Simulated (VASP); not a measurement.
# HfZr3Te8 in VASP: notebook

HfZr3Te8 is run at these levels: PBE; tasks: single point.

All numbers are computed with VASP 6.6.1; they aren't measurements. Logs are shortened: lines on timing, memory, paths and dates and some standing lists are left out, and cuts for length are marked.

### Step 1. The cell of the first run

The structure is trigonal, space group P-3m1 (No. 164). Conventional cell: a = 7.940 Å, b = 7.940 Å, c = 7.095 Å, α = 90.00°, β = 90.00°, γ = 120.00°. Within 3.8 Å of Zr (site symmetry 2/m) lie 6 Te at 2.92 Å. Hf (site symmetry -3m) has 6 Te at 2.90 Å within 3.8 Å. Te (site symmetry m) has 1 Hf at 2.90 Å and 2 Zr at 2.92 Å and 6 Te at 3.95 to 3.99 Å within 4.0 Å. Within 3.8 Å of Te (site symmetry 3m) lie 3 Zr at 2.92 Å.

### Step 2. Single point, PBE

Input file INCAR:

```
  PREC = Accurate
  ENCUT = 520
  EDIFF = 1E-6
  ISMEAR = 0
  SIGMA = 0.2
  LREAL = F
  LASPH = T
  NELM = 80
  ALGO = Normal
  ISIF = 2
  LWAVE = F
  LCHARG = F
  GGA = PE
  NBANDS = 59
```

Input file KPOINTS:

```
Automatic mesh
0
Gamma
  4 3 3
```

Input file POSCAR:

```
HfZr3Te8
1.0
    0.0000000000      0.0000000000      7.0949992000
    7.9399511746      0.0000000000      0.0000000000
   -3.9699755873      6.8761994220      0.0000000000
Zr Hf Te
3 1 8
Direct
    0.0000000000      1.0000000000      0.5000000000
    0.0000000000      0.5000000000      0.0000000000
    0.0000000000      0.5000000000      0.5000000000
    0.0000000000      0.0000000000      0.0000000000
    0.2528850000      0.1656575000      0.3313150000
    0.2528850000      0.1656575000      0.8343425000
    0.2540580000      0.6666666667      0.3333333333
    0.2528850000      0.6686850000      0.8343425000
    0.7471150000      0.3313150000      0.1656575000
    0.7459420000      0.3333333333      0.6666666667
    0.7471150000      0.8343425000      0.1656575000
    0.7471150000      0.8343425000      0.6686850000
```

Potentials or basis: VASP PAW PBE potentials, release 64 (Zr_sv, Hf_pv, Te).

Launch:

```bash
> cat potpaw_PBE.64/Zr_sv/POTCAR potpaw_PBE.64/Hf_pv/POTCAR potpaw_PBE.64/Te/POTCAR > POTCAR
> mpirun -np 1 vasp_std > vasp.out
```

OUTCAR:

```text
PREC = Accurate
   ENCUT = 520
   EDIFF = 1E-6
   ISMEAR = 0
   LREAL = F
   LASPH = T
   NELM = 80
   ISIF = 2
   GGA = PE

 ion  position               nearest neighbor table
   1  0.000  0.000  0.500-   7 2.92  10 2.92   6 2.92  11 2.92   5 2.92  12 2.92
   2  0.000  0.500  0.000-   7 2.92  10 2.92   8 2.92   9 2.92   6 2.92  11 2.92
   3  0.000  0.500  0.500-   7 2.92  10 2.92   9 2.92   8 2.92   5 2.92  12 2.92
   4  0.000  0.000  0.000-   5 2.90  12 2.90   8 2.90   9 2.90  11 2.90   6 2.90
   5  0.253  0.166  0.331-   4 2.90   3 2.92   1 2.92
   6  0.253  0.166  0.834-   4 2.90   1 2.92   2 2.92
   7  0.254  0.667  0.333-   2 2.92   1 2.92   3 2.92
   8  0.253  0.669  0.834-   4 2.90   3 2.92   2 2.92
   9  0.747  0.331  0.166-   4 2.90   3 2.92   2 2.92
  10  0.746  0.333  0.667-   2 2.92   1 2.92   3 2.92
  11  0.747  0.834  0.166-   4 2.90   1 2.92   2 2.92
  12  0.747  0.834  0.669-   4 2.90   3 2.92   1 2.92

  LATTYP: Found a hexagonal cell.
 ALAT       =     7.9399511746
 C/A-ratio  =     0.8935822203

  Lattice vectors:

 A1 = (   7.9399511746,   0.0000000000,   0.0000000000)
 A2 = (  -3.9699755873,   6.8761994220,   0.0000000000)
 A3 = (   0.0000000000,   0.0000000000,   7.0949992000)

Analysis of symmetry for initial positions (statically):
=====================================================================
 Subroutine PRICEL returns:
 Original cell was already a primitive cell.

 Routine SETGRP: Setting up the symmetry group for a
 hexagonal supercell.

 Subroutine GETGRP returns: Found 12 space group operations
 (whereof 12 operations were pure point group operations)
 out of a pool of 24 trial point group operations.

The static configuration has the point symmetry D_3d.

Analysis of symmetry for dynamics (positions and initial velocities):
=====================================================================
 Subroutine PRICEL returns:
 Original cell was already a primitive cell.

 Routine SETGRP: Setting up the symmetry group for a
 hexagonal supercell.

 Subroutine GETGRP returns: Found 12 space group operations
 (whereof 12 operations were pure point group operations)
 out of a pool of 24 trial point group operations.

The dynamic configuration has the point symmetry D_3d.

 Subroutine INISYM returns: Found 12 space group operations
 (whereof 12 operations are pure point group operations),
 and found     1 'primitive' translations

----------------------------------------------------------------------------------------

                                     Primitive cell

  volume of cell :     387.3635

  direct lattice vectors                    reciprocal lattice vectors
     0.000000000  0.000000000  7.094999200     0.000000000  0.000000000  0.140944343
     7.939951175  0.000000000  0.000000000     0.125945359  0.072714587  0.000000000
    -3.969975587  6.876199422  0.000000000     0.000000000  0.145429174  0.000000000

  length of vectors
     7.094999200  7.939951175  7.939951175     0.140944343  0.145429174  0.145429174

  position of ions in fractional coordinates (direct lattice)
     0.000000000  0.000000000  0.500000000
     0.000000000  0.500000000  0.000000000
     0.000000000  0.500000000  0.500000000
     0.000000000  0.000000000  0.000000000
     0.252885000  0.165657500  0.331315000
     0.252885000  0.165657500  0.834342500
     0.254058000  0.666666667  0.333333333
     0.252885000  0.668685000  0.834342500
     0.747115000  0.331315000  0.165657500
     0.745942000  0.333333333  0.666666667
     0.747115000  0.834342500  0.165657500
     0.747115000  0.834342500  0.668685000

  ion indices of the primitive-cell ions
   primitive index   ion index
                 1           1
                 2           2
                 3           3
                 4           4
                 5           5
                 6           6
                 7           7
                 8           8
                 9           9
                10          10
                11          11
                12          12

----------------------------------------------------------------------------------------

 KPOINTS: Automatic mesh

Automatic generation of k-mesh.
 Grid dimensions read from file:
 generate k-points for:    4    3    3

 Generating k-lattice:

  Cartesian coordinates                     Fractional coordinates (reciprocal lattice)
     0.000000000  0.000000000  0.035236086     0.250000000  0.000000000  0.000000000
     0.041981786  0.024238196  0.000000000     0.000000000  0.333333333  0.000000000
     0.000000000  0.048476391  0.000000000     0.000000000  0.000000000  0.333333333

  Length of vectors
     0.035236086  0.048476391  0.048476391

  Shift w.r.t. Gamma in fractional coordinates (k-lattice)
     0.000000000  0.000000000  0.000000000

 Subroutine IBZKPT returns following result:
 ===========================================

 Found     10 irreducible k-points:

 Following reciprocal coordinates:
            Coordinates               Weight
  0.000000  0.000000  0.000000      1.000000
  0.250000  0.000000  0.000000      2.000000
  0.500000  0.000000  0.000000      1.000000
  0.000000  0.333333  0.000000      6.000000
  0.250000  0.333333  0.000000      6.000000
  0.250000  0.000000  0.333333      6.000000
  0.500000  0.333333  0.000000      6.000000
  0.000000  0.333333  0.333333      2.000000
  0.250000  0.333333  0.333333      4.000000
  0.500000  0.333333  0.333333      2.000000
   k-points           NKPTS =     10   k-points in BZ     NKDIM =     10   number of bands    NBANDS=     59
   number of dos      NEDOS =    301   number of ions     NIONS =     12
   total plane-waves  NPLWV = 194400
   dimension x,y,z NGX =    54 NGY =   60 NGZ =   60
   dimension x,y,z NGXF=   108 NGYF=  120 NGZF=  120
   ions per type =               3   1   8
   NGX,Y,Z   is equivalent  to a cutoff of  12.65, 12.56, 12.56 a.u.
   NGXF,Y,Z  is equivalent  to a cutoff of  25.31, 25.13, 25.13 a.u.
 SYSTEM =  unknown system
   PREC   = accura    normal or accurate (medium, high low for compatibility)
   ISTART =      0    job   : 0-new  1-cont  2-samecut
   ICHARG =      2    charge: 1-file 2-atom 10-const
   ISPIN  =      1    spin polarized calculation?
   LNONCOLLINEAR =      F non collinear calculations
   LSORBIT =      F    spin-orbit coupling
   LASPH  =      T    aspherical Exc in radial PAW
   ENCUT  =  520.0 eV  38.22 Ry    6.18 a.u.  13.19 14.76 14.76*2*pi/ulx,y,z
   NELM   =     80;   NELMIN=  2; NELMDL= -5     # of ELM steps
   EDIFF  = 0.1E-05   stopping-criterion for ELM
   LREAL  =      F    real-space projection
   EDIFFG = 0.1E-04   stopping-criterion for IOM
   NSW    =      0    number of steps for IOM
   IBRION =     -1    ionic relax: 0-MD 1-quasi-New 2-CG
   NFREE  =      0    steps in history (QN), initial steepest desc. (CG)
   ISIF   =      2    stress and relaxation
   ISYM   =      2    0-nonsym 1-usesym 2-fastsym
   POTIM  = 0.5000    time-step for ionic-motion
   TEBEG  =    0.0;   TEEND  =   0.0 temperature during run
   PSTRESS=    0.0 pullay stress
   NELECT =      94.0000    total number of electrons
   NUPDOWN=      -1.0000    fix difference up-down
   EMIN   =  10.00;   EMAX   =-10.00  energy-range for DOS
   EFERMI =   0.00;   METHOD = LEGACY
   ISMEAR =     0;   SIGMA  =   0.20  broadening in eV -4-tet -1-fermi 0-gaus
   EFERMI_NEDOS =   21; number of points for ismear=-14 and -15
   IALGO  =     38    algorithm
   IMIX   =      4    mixing-type and parameters
     AMIX     =   0.40;   BMIX     =  1.00
     AMIX_MAG =   1.60;   BMIX_MAG =  1.00
  volume/ion in A,a.u.               =      32.28       217.84
  Fermi-wavevector in a.u.,A,eV,Ry     =   1.021123  1.929642 14.186678  1.042691
  Thomas-Fermi vector in A             =   2.154730
   LORBIT       =      0    0 simple, 1 ext, 2 COOP (PROOUT), +10 PAW based schemes
   GGA     = PE    functional components
   LHFCALC =     F    Hartree Fock is set to
   AEXX    =    0.0000 exact exchange contribution
   IVDW    =     0    specifies the selected vdW correction
   LEPSILON=     F    determine dielectric tensor
   LRPA    =     F    only Hartree local field effects (RPA)
 non-spin polarized calculation
 Gauss-broadening in eV      SIGMA  =   0.20
  energy-cutoff  :      520.00
  volume of cell :      387.36
 maximum number of plane-waves:     10497
 NGX is ok and might be reduce to    54
   NGX = 27   NGY = 29   NGZ = 29

 number of electron      94.0000004 magnetization

 Free energy of the ion-electron system (eV)
  ---------------------------------------------------
  ext. energy  EPLUGINS =         0.00000000
  ---------------------------------------------------
  free energy    TOTEN  =       -71.11926672 eV

  energy without entropy =      -71.04689174  energy(sigma->0) =      -71.08307923

 E-fermi :   5.4456     XC(G=0):  -9.1965

 val. band max:        5.3247853934   @ k =   0.5000   0.0000   0.0000
 cond. band min:       5.4559127814   @ k =   0.2500   0.0000   0.0000
 fundamental gap:      0.1311273880
 Fermi energy:         5.4455535350

 k-point     1 :       0.0000    0.0000    0.0000
  band No.  band energies     occupation
      1     -44.1564      2.00000
      2     -44.1518      2.00000
      3     -44.1518      2.00000
      4     -26.0398      2.00000
      5     -26.0398      2.00000
      6     -25.9975      2.00000
[... 51 lines left out ...]
     58       8.0035      0.00000
     59       8.0036      0.00000

 k-point     2 :       0.2500    0.0000    0.0000
  band No.  band energies     occupation
      1     -44.1564      2.00000
      2     -44.1518      2.00000
      3     -44.1518      2.00000
      4     -26.0398      2.00000
      5     -26.0398      2.00000
      6     -25.9975      2.00000
[... 492 lines left out ...]
      3     -44.1518      2.00000
      4     -26.0397      2.00000
      5     -26.0397      2.00000
      6     -25.9975      2.00000
[... 51 lines left out ...]
     58       7.9562      0.00000
     59       7.9758      0.00000

------------------------ aborting loop because EDIFF is reached ----------------------------------------

  FORCE on cell =-STRESS in cart. coord.  units (eV):
  Direction    XX          YY          ZZ          XY          YZ          ZX
  --------------------------------------------------------------------------------------
  -------------------------------------------------------------------------------------
  Total       -0.0983235     -0.0983235     -0.0667431      0.0000000      0.0000000      0.0000000
  in kB       -0.4066769     -0.4066769     -0.2760567      0.0000000      0.0000000      0.0000000
  external PRESSURE =      -0.3631368 kB  Pullay stress =       0.0000000 kB

 VOLUME and BASIS-vectors are now :
 -----------------------------------------------------------------------------
  energy-cutoff  :      520.00
  volume of cell :      387.36
      direct lattice vectors                 reciprocal lattice vectors
     0.000000000  0.000000000  7.094999200     0.000000000  0.000000000  0.140944343
     7.939951175  0.000000000  0.000000000     0.125945359  0.072714587  0.000000000
    -3.969975587  6.876199422  0.000000000     0.000000000  0.145429174  0.000000000

 POSITION                                       TOTAL-FORCE (eV/Angst)
 -----------------------------------------------------------------------------------
     -1.98499      3.43810      0.00000         0.000000      0.000000      0.000000
      3.96998      0.00000      0.00000         0.000000      0.000000      0.000000
      1.98499      3.43810      0.00000         0.000000      0.000000      0.000000
      0.00000      0.00000      0.00000         0.000000      0.000000      0.000000
      0.00000      2.27819      1.79422         0.000000     -0.025059     -0.009224
     -1.99701      5.73711      1.79422        -0.021702      0.012530     -0.009224
      3.96998      2.29207      1.80254         0.000000      0.000000      0.004659
      1.99701      5.73711      1.79422         0.021702      0.012530     -0.009224
      1.97297      1.13909      5.30078        -0.021702     -0.012530      0.009224
     -0.00000      4.58413      5.29246         0.000000      0.000000     -0.004659
      5.96698      1.13909      5.30078         0.021702     -0.012530      0.009224
      3.96998      4.59801      5.30078        -0.000000      0.025059      0.009224
 -----------------------------------------------------------------------------------
    total drift:                                0.000000      0.000000      0.000000

  FREE ENERGIE OF THE ION-ELECTRON SYSTEM (eV)
  ---------------------------------------------------
  free  energy   TOTEN  =       -71.1192667151 eV

  energy  without entropy=      -71.0468917367  energy(sigma->0) =      -71.08307923
```

Wall time 4.5 min (1 thread of Intel Xeon Platinum 8488C (Sapphire Rapids), shared host); peak memory 0.57 GiB.

What came out:

* Free energy: -71.1193 eV
* Pressure: 0.0 GPa
* Largest force: 0.027 eV/Å
* Band gap on the k mesh: zero (bands 47 and 48 overlap by 0.26 eV)

Forces in eV/Å, atoms in the order of the input:
```
Zr   0.000  0.000  0.000
Zr   0.000  0.000  0.000
Zr   0.000  0.000  0.000
Hf   0.000  0.000  0.000
Te   0.000 -0.025 -0.009
Te  -0.022  0.013 -0.009
Te   0.000  0.000  0.005
Te   0.022  0.013 -0.009
Te  -0.022 -0.013  0.009
Te   0.000  0.000 -0.005
Te   0.022 -0.013  0.009
Te   0.000  0.025  0.009
```

Caveat: spin-orbit coupling is left out, which moves the levels of the heavy elements; this functional lacks dispersion, which binds layers or chains, so the pressure and a relaxed spacing across them are unreliable.

### Step 3. Single point, PBE

This run uses another cell than the first one, of 32.54 Å³/atom.

Input file INCAR:

```
PREC = Accurate ; ENCUT = 520
EDIFF = 1E-6 ; ISMEAR = 0
SIGMA = 0.2 ; LREAL = False
LASPH = True ; NELM = 100
ALGO = Normal ; ISIF = 2
LWAVE = False ; LCHARG = False
GGA = PE ; NBANDS = 59
```

KPOINTS is that of step 2.

Input file POSCAR:

```
HfZr3Te8
1.0
   -0.0043710925     -0.0000067225      7.1466715551
    7.9430224530     -0.0002347388     -0.0052740575
   -3.9717212309      6.8789401941      0.0027562615
Zr Hf Te
3 1 8
Direct
    0.0000151776      1.0000208189      0.5000231305
    0.0000447078      0.5001216806      0.0001455294
   -0.0001379140      0.4998913152      0.5000425687
    0.0000829631      0.0000144327     -0.0000880425
    0.2507593928      0.1659534364      0.3311949714
    0.2509113840      0.1657758979      0.8344632836
    0.2519735217      0.6670337344      0.3332941701
    0.2508324664      0.6690561884      0.8342975466
    0.7491467033      0.3306889232      0.1653873691
    0.7479162879      0.3330642051      0.6666258443
    0.7492600760      0.8340821604      0.1656018475
    0.7491952333      0.8342972068      0.6690117814
```

Potentials or basis: VASP PAW PBE potentials, release 64 (Zr_sv, Hf_pv, Te).

Launch:

```bash
> cat potpaw_PBE.64/Zr_sv/POTCAR potpaw_PBE.64/Hf_pv/POTCAR potpaw_PBE.64/Te/POTCAR > POTCAR
> mpirun -np 1 vasp_std > vasp.out
```

OUTCAR:

```text
PREC = Accurate
   ENCUT = 520
   EDIFF = 1E-6
   ISMEAR = 0
   LREAL = False
   LASPH = True
   NELM = 100
   ISIF = 2
   GGA = PE

 ion  position               nearest neighbor table
   1  0.000  0.000  0.500-   7 2.92  10 2.92  11 2.92   5 2.92  12 2.92   6 2.92
   2  0.000  0.500  0.000-   7 2.91  11 2.92   9 2.92   8 2.92  10 2.92   6 2.92
   3  1.000  0.500  0.500-  10 2.91   5 2.92   8 2.92  12 2.92   9 2.92   7 2.92
   4  0.000  0.000  1.000-   6 2.90  12 2.90   9 2.90   5 2.90   8 2.90  11 2.90
   5  0.251  0.166  0.331-   4 2.90   3 2.92   1 2.92
   6  0.251  0.166  0.834-   4 2.90   1 2.92   2 2.92
   7  0.252  0.667  0.333-   2 2.91   1 2.92   3 2.92
   8  0.251  0.669  0.834-   4 2.90   3 2.92   2 2.92
   9  0.749  0.331  0.165-   4 2.90   2 2.92   3 2.92
  10  0.748  0.333  0.667-   3 2.91   1 2.92   2 2.92
  11  0.749  0.834  0.166-   4 2.90   2 2.92   1 2.92
  12  0.749  0.834  0.669-   4 2.90   1 2.92   3 2.92

  LATTYP: Found a triclinic cell.
 ALAT       =     7.9431980541
 B/A-ratio  =     1.7320033523
 C/A-ratio  =     0.8997223591
[... 213 lines left out ...]
      6     -26.0818      2.00000
[... 1167 lines left out ...]
     58       7.6763      0.00000
     59       7.8022      0.00000

------------------------ aborting loop because EDIFF is reached ----------------------------------------

  FORCE on cell =-STRESS in cart. coord.  units (eV):
  Direction    XX          YY          ZZ          XY          YZ          ZX
  --------------------------------------------------------------------------------------
  -------------------------------------------------------------------------------------
  Total       -0.1075638     -0.1063544     -0.0371786      0.0046865      0.0006541      0.0031507
  in kB       -0.4413400     -0.4363777     -0.1525459      0.0192291      0.0026836      0.0129274
  external PRESSURE =      -0.3434212 kB  Pullay stress =       0.0000000 kB

 VOLUME and BASIS-vectors are now :
 -----------------------------------------------------------------------------
  energy-cutoff  :      520.00
  volume of cell :      390.48
      direct lattice vectors                 reciprocal lattice vectors
    -0.004371092 -0.000006722  7.146671555     0.000092908 -0.000002423  0.139925334
     7.943022453 -0.000234739 -0.005274058     0.125898860  0.072690698  0.000077071
    -3.971721231  6.878940194  0.002756262     0.000004296  0.145373711  0.000000139

 POSITION                                       TOTAL-FORCE (eV/Angst)
 -----------------------------------------------------------------------------------
     -1.98579      3.43963      0.00149        -0.000416     -0.000104     -0.000462
      3.97190      0.00088     -0.00232        -0.001368     -0.002638     -0.000557
      1.98025      3.43964      7.14443         0.002209     -0.001201      0.000954
     -3.97126      6.87833      0.00335        -0.000864      0.000429     -0.000713
      0.00166      2.27823      1.79213        -0.000877     -0.015313      0.007197
     -1.99859      5.74018      1.79461        -0.011331      0.007382      0.002435
      3.97341      2.29255      1.79817        -0.003671      0.001008      0.015156
      1.99963      5.73892      1.79139         0.013026      0.008960      0.003907
      1.96652      1.13761      5.35262        -0.010777     -0.004003     -0.002880
     -0.00538      4.58560      5.34519         0.000160      0.001309     -0.012895
      5.96413      1.13896      5.35077         0.015178     -0.008167     -0.006545
      3.96644      4.60189      5.35170        -0.001270      0.012337     -0.005598
 -----------------------------------------------------------------------------------
    total drift:                               -0.000009      0.000010     -0.000003

  FREE ENERGIE OF THE ION-ELECTRON SYSTEM (eV)
  ---------------------------------------------------
  free  energy   TOTEN  =       -71.1192828219 eV

  energy  without entropy=      -71.0485561275  energy(sigma->0) =      -71.08391947
```

Wall time 8.3 min (1 thread of Intel Xeon Platinum 8488C (Sapphire Rapids), shared host); peak memory 0.69 GiB.

What came out:

```
Free energy            : -71.1193 eV
Pressure               : 0.0 GPa
Largest force          : 0.018 eV/Å
Band gap on the k mesh : zero (bands 47 and 48 overlap by 0.25 eV)
```

Forces on the atoms (eV/Å):
```
Zr   0.000  0.000  0.000
Zr  -0.001 -0.003 -0.001
Zr   0.002 -0.001  0.001
Hf  -0.001  0.000 -0.001
Te  -0.001 -0.015  0.007
Te  -0.011  0.007  0.002
Te  -0.004  0.001  0.015
Te   0.013  0.009  0.004
Te  -0.011 -0.004 -0.003
Te   0.000  0.001 -0.013
Te   0.015 -0.008 -0.007
Te  -0.001  0.012 -0.006
```

Caveat: spin-orbit coupling is left out, which moves the levels of the heavy elements.

The gap in the log of VASP goes by the Fermi energy; the results here count the filled bands.